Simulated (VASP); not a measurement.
# Si40H16C in VASP: a series of runs, part 2 of 2

VASP 6.6.1.

**3. Single point, PBEsol, collinear spin, zero start**

INCAR reads:

```
PREC = Accurate ; ENCUT = 520
EDIFF = 1E-6 ; ISMEAR = -1
SIGMA = 0.02 ; LREAL = Auto
LASPH = True ; NELM = 150
ALGO = Normal ; ISIF = 2
LWAVE = False ; LCHARG = False
ISPIN = 2 ; MAGMOM = 0 0 0 0 0 0 0 0 0 0 0 0 0 0 0 0 0 0 0 0 0 0 0 0 0 0 0 0 0 0 0 0 0 0 0 0 0 0 0 0 0 0 0 0 0 0 0 0 0 0 0 0 0 0 0 0 0
LORBIT = 11 ; GGA = PS
NBANDS = 128 ; NCORE = 4
```

KPOINTS reads:

```
Automatic mesh
0
Gamma
  2 1 1
```

POSCAR reads:

```
Si40H16C
1.0
    7.6791800000      0.0000000000      0.0000000000
    0.0000000000     15.3583590000      0.0000000000
    0.0000000000      0.0000000000     19.2555000000
H Si C
16 40 1
Direct
    0.4093920184      0.0000000000      0.0519332139
    0.0906079816      0.0000000000      0.0519332139
    0.9093920184      0.0000000000      0.0519332139
    0.5906079816      0.0000000000      0.0519332139
    0.4093920184      0.2500000163      0.0519332139
    0.0906079816      0.2500000163      0.0519332139
    0.9093920184      0.2500000163      0.0519332139
    0.5906079816      0.2500000163      0.0519332139
    0.4093920184      0.5000000326      0.0519332139
    0.0906079816      0.5000000326      0.0519332139
    0.9093920184      0.5000000326      0.0519332139
    0.5906079816      0.5000000326      0.0519332139
    0.4093920184      0.7499999837      0.0519332139
    0.0906079816      0.7499999837      0.0519332139
    0.9093920184      0.7499999837      0.0519332139
    0.5906079816      0.7499999837      0.0519332139
    0.2500000000      0.0000000000      0.0968814105
    0.7500000000      0.0000000000      0.0968814105
    0.2500000000      0.2500000163      0.0968814105
    0.7500000000      0.2500000163      0.0968814105
    0.2500000000      0.5000000326      0.0968814105
    0.7500000000      0.5000000326      0.0968814105
    0.2500000000      0.7499999837      0.0968814105
    0.7500000000      0.7499999837      0.0968814105
    0.2507080183      0.1252726935      0.1636731843
    0.7500981876      0.1253007564      0.1636654982
    0.2512388041      0.3749493680      0.1692570954
    0.7573493524      0.3744237259      0.1685617616
    0.2461416453      0.6253563939      0.1637408013
    0.7550226717      0.6250284291      0.1645317442
    0.2473129944      0.8748196341      0.1697114591
    0.7556047651      0.8753346630      0.1684843292
    0.0004473134      0.1217537629      0.2309796681
    0.5005056529      0.1224029208      0.2314984810
    0.0043762485      0.3792825132      0.2437974605
    0.5060693980      0.3734881441      0.2382050323
    0.0024022096      0.6245408771      0.2364019111
    0.4989129048      0.6229882372      0.2294264496
   -0.0006732490      0.8737716054      0.2449445613
    0.5040259507      0.8812774854      0.2374237491
    0.0002159085      0.0054051999      0.3092409961
    0.5015707406      0.0061481829      0.3092759991
    0.0013915548      0.2462366585      0.3069246189
    0.5020101105      0.2462274778      0.3076946846
   -0.0047029761      0.5076643279      0.3150443769
    0.5243682268      0.5021782601      0.3038160526
   -0.0123166796      0.7442080889      0.3160196827
    0.4935030824      0.7507901072      0.2995621511
    0.2507959183      0.0322236900      0.3777154579
    0.7510002370      0.0321791540      0.3784630365
    0.2513324339      0.1730573559      0.3391973202
    0.7517848260      0.1726703354      0.3392807769
    0.2742902237      0.5397534984      0.3644216977
    0.7452132910      0.5336204213      0.3866151489
    0.2612492480      0.7103060294      0.3681190309
    0.7231143169      0.6767033509      0.3512596401
    0.3772837725      0.6265354261      0.4103137805
```

Potentials or basis: VASP PAW PBE potentials, release 64 (H, Si, C).

Run with:

```
cat potpaw_PBE.64/H/POTCAR potpaw_PBE.64/Si/POTCAR potpaw_PBE.64/C/POTCAR > POTCAR
mpirun -np 4 vasp_std > vasp.out
```

Run time: 24 min. Hardware: 4 MPI ranks of Oxide Virtual Turin-like, shared host; peak memory 0.88 GiB.

The run converged. Its results:

| Quantity | Value |
| --- | --- |
| Free energy | -273.8261 eV |
| Largest force | 0.596 eV/Å |
| Band gap on the k mesh | 0.67 eV (least direct gap 0.78 eV) |
| Net moment | 0.00 μB per cell |
| Valence electrons inside the program's atomic spheres | H 0.57, 0.58 (each value once); Si 1.75, 1.74, 1.68, 1.69, 1.72, 1.65, 1.67, 1.70, 1.66, 1.71, 1.64, 1.61 (each value once); C 2.33 |

Forces on the atoms (eV/Å):
```
H   -0.445 -0.122 -0.041
H    0.456 -0.039 -0.076
H   -0.472 -0.007 -0.103
H    0.446 -0.117 -0.043
H   -0.480  0.103 -0.049
H    0.486  0.086 -0.044
H   -0.519  0.018 -0.096
H    0.466  0.131 -0.025
H   -0.477 -0.043 -0.039
H    0.462 -0.117 -0.068
H   -0.465 -0.077 -0.077
H    0.467 -0.073 -0.026
H   -0.481  0.064 -0.038
H    0.472  0.095 -0.064
H   -0.481  0.067 -0.077
H    0.468  0.045 -0.023
Si  -0.130 -0.251  0.144
Si   0.179 -0.169  0.029
Si  -0.034  0.210  0.113
Si   0.211  0.177  0.021
Si  -0.074 -0.186  0.149
Si   0.120 -0.174  0.165
Si  -0.058  0.313  0.096
Si   0.132  0.219  0.143
Si   0.008  0.005  0.001
Si  -0.003  0.005  0.003
Si   0.030  0.019  0.003
Si  -0.010  0.000 -0.011
Si   0.013  0.013  0.000
Si  -0.024  0.025  0.002
Si   0.021 -0.001 -0.004
Si  -0.002 -0.010  0.000
Si   0.004 -0.006  0.000
Si  -0.002  0.003 -0.001
Si  -0.007 -0.023 -0.035
Si   0.025  0.031  0.036
Si   0.001 -0.003 -0.066
Si   0.035 -0.024  0.051
Si   0.029  0.015 -0.023
Si   0.006 -0.010  0.007
Si   0.002 -0.004  0.010
Si   0.008 -0.001 -0.011
Si   0.000  0.015  0.017
Si   0.001  0.011 -0.011
Si  -0.040 -0.009 -0.041
Si  -0.017  0.049  0.089
Si  -0.042  0.010 -0.088
Si   0.081  0.035  0.079
Si   0.005 -0.012  0.015
Si   0.005 -0.014  0.016
Si   0.007  0.015 -0.012
Si   0.000  0.003  0.000
Si  -0.098 -0.179  0.049
Si   0.013 -0.083  0.112
Si  -0.160  0.369 -0.270
Si   0.192  0.013 -0.173
C   -0.328 -0.408  0.286
```

Levels at points of the mesh, in eV from the valence-band top:
Spin up:
```tsv
k point	band 87	band 88	band 89	band 90	band 91	band 92	band 93	band 94
(0.00, 0.00, 0.00)	-0.39	-0.20	-0.17	-0.11	0.67	0.79	0.83	1.07
(0.50, 0.00, 0.00)	-0.35	-0.06	-0.03	0.00	0.98	1.39	1.41	1.44
```
Spin down:
| k point | band 86 | band 87 | band 88 | band 89 | band 90 | band 91 | band 92 | band 93 | band 94 | band 95 |
| --- | --- | --- | --- | --- | --- | --- | --- | --- | --- | --- |
| (0.00, 0.00, 0.00) | -0.44 | -0.39 | -0.20 | -0.17 | -0.11 | 0.67 | 0.79 | 0.83 | 1.07 | 1.27 |
| (0.50, 0.00, 0.00) | -0.58 | -0.35 | -0.06 | -0.03 | 0.00 | 0.98 | 1.39 | 1.41 | 1.44 | 1.57 |

Caveat: there is no dipole correction, which matters where the two faces differ; the PAW data sets were made with another functional, which shifts forces and pressure a little.
